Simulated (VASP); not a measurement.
# Ge2Pt3 (P-4m2) in VASP: single point with PBE

Aim: the single point of Ge2Pt3 with PBE.

All numbers are computed with VASP 6.6.1; they aren't measurements. Logs are shortened: lines on timing, memory, paths and dates and some standing lists are left out, and cuts for length are marked.

### 1 The cell of the first run

Symmetry: P-4m2, No. 115, tetragonal system. Conventional cell: a = 3.636 Å, b = 3.636 Å, c = 6.447 Å, α = 90.00°, β = 90.00°, γ = 90.00°. Within 3.2 Å of Ge (site symmetry 2mm) lie 7 Pt at 2.45 to 2.66 Å. Pt (site symmetry -4m2) has 4 Ge at 2.45 Å and 4 Pt at 2.96 Å within 3.2 Å. Within 3.3 Å of Pt (site symmetry 2mm) lie 5 Ge at 2.47 to 2.66 Å and 6 Pt at 2.96 to 3.12 Å.

The cell was generated, and may not be a known phase.

### 2 Single point, PBE

INCAR

```
PREC = Accurate
ENCUT = 500
EDIFF = 1E-6
ISMEAR = 0
SIGMA = 0.2
LREAL = False
LASPH = True
NELM = 120
ALGO = Normal
ISIF = 2
LWAVE = False
LCHARG = False
GGA = PE
NBANDS = 37
GGA_COMPAT = False
```

KPOINTS

```
regular mesh
0
Gamma
  5 5 3
```

POSCAR

```
Ge2Pt3
1.0
    3.6356156786      0.0000000000      0.0000000000
    0.0000000000      3.6356156786      0.0000000000
    0.0000000000      0.0000000000      6.4473775879
Ge Pt
2 3
Direct
    0.5000000000      0.0000000000      0.2543774510
    0.0000000000      0.5000000000      0.7456225490
    0.0000000000      0.0000000000      0.0000000000
    0.5000000000      0.0000000000      0.6373902497
    0.0000000000      0.5000000000      0.3626097503
```

Potentials or basis: VASP PAW PBE potentials, release 64 (Ge_d, Pt).

Launch:

```sh
$ cat potpaw_PBE.64/Ge_d/POTCAR potpaw_PBE.64/Pt/POTCAR > POTCAR
$ mpirun -np 1 vasp_std > vasp.out
```

OUTCAR:

```text
PREC = Accurate
   ENCUT = 500
   EDIFF = 1E-6
   ISMEAR = 0
   LREAL = False
   LASPH = True
   NELM = 120
   ISIF = 2
   GGA = PE

 ion  position               nearest neighbor table
   1  0.500  0.000  0.254-   3 2.45   3 2.45   4 2.47   5 2.66   5 2.66   5 2.66   5 2.66
   2  0.000  0.500  0.746-   3 2.45   3 2.45   5 2.47   4 2.66   4 2.66   4 2.66   4 2.66
   3  0.000  0.000  0.000-   1 2.45   2 2.45   2 2.45   1 2.45   4 2.96   5 2.96   5 2.96   4 2.96

   4  0.500  0.000  0.637-   1 2.47   2 2.66   2 2.66   2 2.66   2 2.66   3 2.96   3 2.96   5 3.12
                             5 3.12   5 3.12   5 3.12
   5  0.000  0.500  0.363-   2 2.47   1 2.66   1 2.66   1 2.66   1 2.66   3 2.96   3 2.96   4 3.12
                             4 3.12   4 3.12   4 3.12

  LATTYP: Found a simple tetragonal cell.
 ALAT       =     3.6356156786
 C/A-ratio  =     1.7733936031

  Lattice vectors:

 A1 = (   3.6356156786,   0.0000000000,   0.0000000000)
 A2 = (   0.0000000000,   3.6356156786,   0.0000000000)
 A3 = (   0.0000000000,   0.0000000000,   6.4473775879)

Analysis of symmetry for initial positions (statically):
=====================================================================
 Subroutine PRICEL returns:
 Original cell was already a primitive cell.

 Routine SETGRP: Setting up the symmetry group for a
 simple tetragonal supercell.

 Subroutine GETGRP returns: Found  8 space group operations
 (whereof  8 operations were pure point group operations)
 out of a pool of 16 trial point group operations.

The static configuration has the point symmetry D_2d.

Analysis of symmetry for dynamics (positions and initial velocities):
=====================================================================
 Subroutine PRICEL returns:
 Original cell was already a primitive cell.

 Routine SETGRP: Setting up the symmetry group for a
 simple tetragonal supercell.

 Subroutine GETGRP returns: Found  8 space group operations
 (whereof  8 operations were pure point group operations)
 out of a pool of 16 trial point group operations.

The dynamic configuration has the point symmetry D_2d.

 Subroutine INISYM returns: Found  8 space group operations
 (whereof  8 operations are pure point group operations),
 and found     1 'primitive' translations

----------------------------------------------------------------------------------------

                                     Primitive cell

  volume of cell :      85.2195

  direct lattice vectors                    reciprocal lattice vectors
     3.635615679  0.000000000  0.000000000     0.275056576  0.000000000  0.000000000
     0.000000000  3.635615679  0.000000000     0.000000000  0.275056576  0.000000000
     0.000000000  0.000000000  6.447377588     0.000000000  0.000000000  0.155101820

  length of vectors
     3.635615679  3.635615679  6.447377588     0.275056576  0.275056576  0.155101820

  position of ions in fractional coordinates (direct lattice)
     0.500000000  0.000000000  0.254377451
     0.000000000  0.500000000  0.745622549
     0.000000000  0.000000000  0.000000000
     0.500000000  0.000000000  0.637390250
     0.000000000  0.500000000  0.362609750

  ion indices of the primitive-cell ions
   primitive index   ion index
                 1           1
                 2           2
                 3           3
                 4           4
                 5           5

----------------------------------------------------------------------------------------

 KPOINTS: regular mesh

Automatic generation of k-mesh.
 Grid dimensions read from file:
 generate k-points for:    5    5    3

 Generating k-lattice:

  Cartesian coordinates                     Fractional coordinates (reciprocal lattice)
     0.055011315  0.000000000  0.000000000     0.200000000  0.000000000  0.000000000
     0.000000000  0.055011315  0.000000000     0.000000000  0.200000000  0.000000000
     0.000000000  0.000000000  0.051700607     0.000000000  0.000000000  0.333333333

  Length of vectors
     0.055011315  0.055011315  0.051700607

  Shift w.r.t. Gamma in fractional coordinates (k-lattice)
     0.000000000  0.000000000  0.000000000

 Subroutine IBZKPT returns following result:
 ===========================================

 Found     12 irreducible k-points:

 Following reciprocal coordinates:
            Coordinates               Weight
  0.000000  0.000000  0.000000      1.000000
  0.200000  0.000000  0.000000      4.000000
  0.400000  0.000000  0.000000      4.000000
  0.200000  0.200000  0.000000      4.000000
  0.400000  0.200000  0.000000      8.000000
  0.400000  0.400000  0.000000      4.000000
  0.000000  0.000000  0.333333      2.000000
  0.200000  0.000000  0.333333      8.000000
  0.400000  0.000000  0.333333      8.000000
  0.200000  0.200000  0.333333      8.000000
  0.400000  0.200000  0.333333     16.000000
  0.400000  0.400000  0.333333      8.000000
   k-points           NKPTS =     12   k-points in BZ     NKDIM =     12   number of bands    NBANDS=     37
   number of dos      NEDOS =    301   number of ions     NIONS =      5
   total plane-waves  NPLWV =  37632
   dimension x,y,z NGX =    28 NGY =   28 NGZ =   48
   dimension x,y,z NGXF=    56 NGYF=   56 NGZF=   96
   ions per type =               2   3
   NGX,Y,Z   is equivalent  to a cutoff of  12.80, 12.80, 12.38 a.u.
   NGXF,Y,Z  is equivalent  to a cutoff of  25.61, 25.61, 24.75 a.u.
 SYSTEM =  unknown system
   PREC   = accura    normal or accurate (medium, high low for compatibility)
   ISTART =      0    job   : 0-new  1-cont  2-samecut
   ICHARG =      2    charge: 1-file 2-atom 10-const
   ISPIN  =      1    spin polarized calculation?
   LNONCOLLINEAR =      F non collinear calculations
   LSORBIT =      F    spin-orbit coupling
   LASPH  =      T    aspherical Exc in radial PAW
   ENCUT  =  500.0 eV  36.75 Ry    6.06 a.u.   6.63  6.63 11.76*2*pi/ulx,y,z
   NELM   =    120;   NELMIN=  2; NELMDL= -5     # of ELM steps
   EDIFF  = 0.1E-05   stopping-criterion for ELM
   LREAL  =      F    real-space projection
   EDIFFG = 0.1E-04   stopping-criterion for IOM
   NSW    =      0    number of steps for IOM
   IBRION =     -1    ionic relax: 0-MD 1-quasi-New 2-CG
   NFREE  =      0    steps in history (QN), initial steepest desc. (CG)
   ISIF   =      2    stress and relaxation
   ISYM   =      2    0-nonsym 1-usesym 2-fastsym
   POTIM  = 0.5000    time-step for ionic-motion
   TEBEG  =    0.0;   TEEND  =   0.0 temperature during run
   PSTRESS=    0.0 pullay stress
   NELECT =      58.0000    total number of electrons
   NUPDOWN=      -1.0000    fix difference up-down
   EMIN   =  10.00;   EMAX   =-10.00  energy-range for DOS
   EFERMI =   0.00;   METHOD = LEGACY
   ISMEAR =     0;   SIGMA  =   0.20  broadening in eV -4-tet -1-fermi 0-gaus
   EFERMI_NEDOS =   21; number of points for ismear=-14 and -15
   IALGO  =     38    algorithm
   IMIX   =      4    mixing-type and parameters
     AMIX     =   0.40;   BMIX     =  1.00
     AMIX_MAG =   1.60;   BMIX_MAG =  1.00
  volume/ion in A,a.u.               =      17.04       115.02
  Fermi-wavevector in a.u.,A,eV,Ry     =   1.440029  2.721260 28.214166  2.073683
  Thomas-Fermi vector in A             =   2.558818
   LORBIT       =      0    0 simple, 1 ext, 2 COOP (PROOUT), +10 PAW based schemes
   GGA     = PE    functional components
   LHFCALC =     F    Hartree Fock is set to
   AEXX    =    0.0000 exact exchange contribution
   IVDW    =     0    specifies the selected vdW correction
   LEPSILON=     F    determine dielectric tensor
   LRPA    =     F    only Hartree local field effects (RPA)
 non-spin polarized calculation
 Gauss-broadening in eV      SIGMA  =   0.20
  energy-cutoff  :      500.00
  volume of cell :       85.22
 maximum number of plane-waves:      2180
 NGX is ok and might be reduce to    28
   NGX = 13   NGY = 13   NGZ = 23

 number of electron      58.0000031 magnetization

 Free energy of the ion-electron system (eV)
  ---------------------------------------------------
  ext. energy  EPLUGINS =         0.00000000
  ---------------------------------------------------
  free energy    TOTEN  =       -29.28933794 eV

  energy without entropy =      -29.27380014  energy(sigma->0) =      -29.28156904

 E-fermi :   8.9042     XC(G=0): -12.2113

 val. band max:        8.8447530792   @ k =   0.2000   0.2000   0.3333
 cond. band min:       9.2067826909   @ k =   0.4000   0.4000   0.3333
 fundamental gap:      0.3620296117
 Fermi energy:         8.9042224298

 k-point     1 :       0.0000    0.0000    0.0000
  band No.  band energies     occupation
      1     -16.0795      2.00000
      2     -16.0765      2.00000
      3     -16.0641      2.00000
      4     -16.0614      2.00000
      5     -16.0351      2.00000
      6     -16.0351      2.00000
[... 29 lines left out ...]
     36      15.9203      0.00000
     37      17.6948      0.00000

 k-point     2 :       0.2000    0.0000    0.0000
  band No.  band energies     occupation
      1     -16.0762      2.00000
      2     -16.0722      2.00000
      3     -16.0633      2.00000
      4     -16.0611      2.00000
      5     -16.0371      2.00000
      6     -16.0355      2.00000
[... 29 lines left out ...]
     36      16.5694      0.00000
     37      17.4803      0.00000

 k-point     3 :       0.4000    0.0000    0.0000
  band No.  band energies     occupation
      1     -16.0728      2.00000
      2     -16.0637      2.00000
      3     -16.0617      2.00000
      4     -16.0607      2.00000
      5     -16.0404      2.00000
      6     -16.0373      2.00000
[... 29 lines left out ...]
     36      16.2867      0.00000
     37      17.2121      0.00000
[... 281 lines left out ...]
 k-point    11 :       0.4000    0.2000    0.3333
  band No.  band energies     occupation
      1     -16.0680      2.00000
      2     -16.0646      2.00000
      3     -16.0636      2.00000
      4     -16.0615      2.00000
      5     -16.0405      2.00000
      6     -16.0377      2.00000
[... 29 lines left out ...]
     36      14.8209      0.00000
     37      16.4054      0.00000

 k-point    12 :       0.4000    0.4000    0.3333
  band No.  band energies     occupation
      1     -16.0688      2.00000
      2     -16.0686      2.00000
      3     -16.0594      2.00000
      4     -16.0593      2.00000
      5     -16.0411      2.00000
      6     -16.0383      2.00000
[... 29 lines left out ...]
     36      14.8038      0.00000
     37      15.6163      0.00000

------------------------ aborting loop because EDIFF is reached ----------------------------------------

  FORCE on cell =-STRESS in cart. coord.  units (eV):
  Direction    XX          YY          ZZ          XY          YZ          ZX
  --------------------------------------------------------------------------------------
  -------------------------------------------------------------------------------------
  Total       -0.1028645     -0.1028645     -0.0039786      0.0000000      0.0000000      0.0000000
  in kB       -1.9339144     -1.9339144     -0.0748007      0.0000000      0.0000000      0.0000000
  external PRESSURE =      -1.3142098 kB  Pullay stress =       0.0000000 kB

 VOLUME and BASIS-vectors are now :
 -----------------------------------------------------------------------------
  energy-cutoff  :      500.00
  volume of cell :       85.22
      direct lattice vectors                 reciprocal lattice vectors
     3.635615679  0.000000000  0.000000000     0.275056576  0.000000000  0.000000000
     0.000000000  3.635615679  0.000000000     0.000000000  0.275056576  0.000000000
     0.000000000  0.000000000  6.447377588     0.000000000  0.000000000  0.155101820

 POSITION                                       TOTAL-FORCE (eV/Angst)
 -----------------------------------------------------------------------------------
      1.81781      0.00000      1.64007        -0.000000     -0.000000     -0.004806
      0.00000      1.81781      4.80731         0.000000     -0.000000      0.004806
      0.00000      0.00000      0.00000         0.000000     -0.000000      0.000000
      1.81781      0.00000      4.10950         0.000000      0.000000      0.021980
      0.00000      1.81781      2.33788         0.000000     -0.000000     -0.021980
 -----------------------------------------------------------------------------------
    total drift:                                0.000000      0.000000      0.000000

  FREE ENERGIE OF THE ION-ELECTRON SYSTEM (eV)
  ---------------------------------------------------
  free  energy   TOTEN  =       -29.2893379418 eV

  energy  without entropy=      -29.2738001422  energy(sigma->0) =      -29.28156904
```

Run time: 63 s. Hardware: 1 thread of Intel Xeon (Emerald Rapids), shared host; peak memory 0.2 GiB.

What came out:

```
Free energy            : -29.2893 eV
Pressure               : -0.1 GPa
Largest force          : 0.022 eV/Å
Band gap on the k mesh : zero (bands 29 and 30 overlap by 1.58 eV)
```

Forces in eV/Å, atoms in the order of the input:
```
Ge   0.000  0.000 -0.005
Ge   0.000  0.000  0.005
Pt   0.000  0.000  0.000
Pt   0.000  0.000  0.022
Pt   0.000  0.000 -0.022
```

Caveat: spin-orbit coupling is left out, which moves the levels of the heavy elements.

The gap in the log of VASP goes by the Fermi energy; the results here count the filled bands.